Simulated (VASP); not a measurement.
# Si2Ge2H: single point with PBE

The system is Si2Ge2H, a wire with vacuum.

```
Si Ge H
1.0
    25.40000    0.00000    0.00000
     0.00000    9.90000    0.00000
     0.00000    0.00000    6.82937
Si Ge H
8 8 4
Direct
  0.69376 0.46937 0.33370
  0.76958 0.46955 0.83795
  0.53867 0.47022 0.33367
  0.61633 0.47118 0.83282
  0.38367 0.47118 0.33282
  0.46133 0.47022 0.83367
  0.23042 0.46955 0.33795
  0.30624 0.46937 0.83370
  0.76934 0.52934 0.16145
  0.61644 0.52751 0.16683
  0.69372 0.52958 0.66689
  0.46135 0.52979 0.16612
  0.53865 0.52979 0.66612
  0.30628 0.52958 0.16689
  0.38356 0.52751 0.66683
  0.23066 0.52934 0.66145
  0.81965 0.50375 0.73122
  0.18035 0.50375 0.23122
  0.82129 0.49848 0.27289
  0.17871 0.49848 0.77289
```

```
Program                : VASP 6.6.1
Task                   : single point
Functional             : PBE
Potentials or basis    : VASP PAW PBE potentials, release 64 (Si, Ge_d, H)
Cutoff                 : 520 eV
k mesh                 : 1 × 1 × 8
Occupations            : gaussian, width 0.05 eV
Spin                   : no spin polarisation
Dipole correction      : no
Further INCAR settings : LREAL = Auto; ALGO = Normal; EDIFF = 1e-06; NBANDS = 90
```

* Largest force: 0.030 eV/Å
* Band gap on the k mesh: 0.05 eV

Forces in eV/Å, atoms in the order of the input:
```
Si   0.003  0.011 -0.003
Si   0.006  0.007 -0.003
Si  -0.004  0.007 -0.001
Si   0.002  0.004  0.000
Si  -0.002  0.004  0.000
Si   0.004  0.007 -0.001
Si  -0.006  0.007 -0.003
Si  -0.003  0.011 -0.003
Ge   0.013 -0.014  0.012
Ge  -0.001 -0.003  0.002
Ge   0.002 -0.010  0.001
Ge   0.001 -0.008  0.001
Ge  -0.001 -0.008  0.001
Ge  -0.002 -0.010  0.001
Ge   0.001 -0.003  0.002
Ge  -0.013 -0.014  0.012
H   -0.012 -0.004  0.006
H    0.012 -0.004  0.006
H   -0.025  0.009 -0.014
H    0.025  0.009 -0.014
```

Levels at points of the mesh, in eV from the valence-band top:
| k point | band 70 | band 71 | band 72 | band 73 | band 74 | band 75 | band 76 | band 77 | band 78 | band 79 |
| --- | --- | --- | --- | --- | --- | --- | --- | --- | --- | --- |
| (0.00, 0.00, 0.00) | -1.04 | -0.88 | -0.67 | -0.50 | 0.00 | 0.05 | 0.47 | 0.66 | 0.79 | 1.58 |
| (0.00, 0.00, 0.50) | -1.88 | -1.49 | -1.49 | -1.10 | -1.10 | 0.89 | 0.89 | 1.39 | 1.39 | 1.74 |

Run time: 25 min on 1 thread of Intel(R) Xeon(R) 6975P-C (Granite Rapids), with other jobs on the host, peak memory 1.7 GiB.
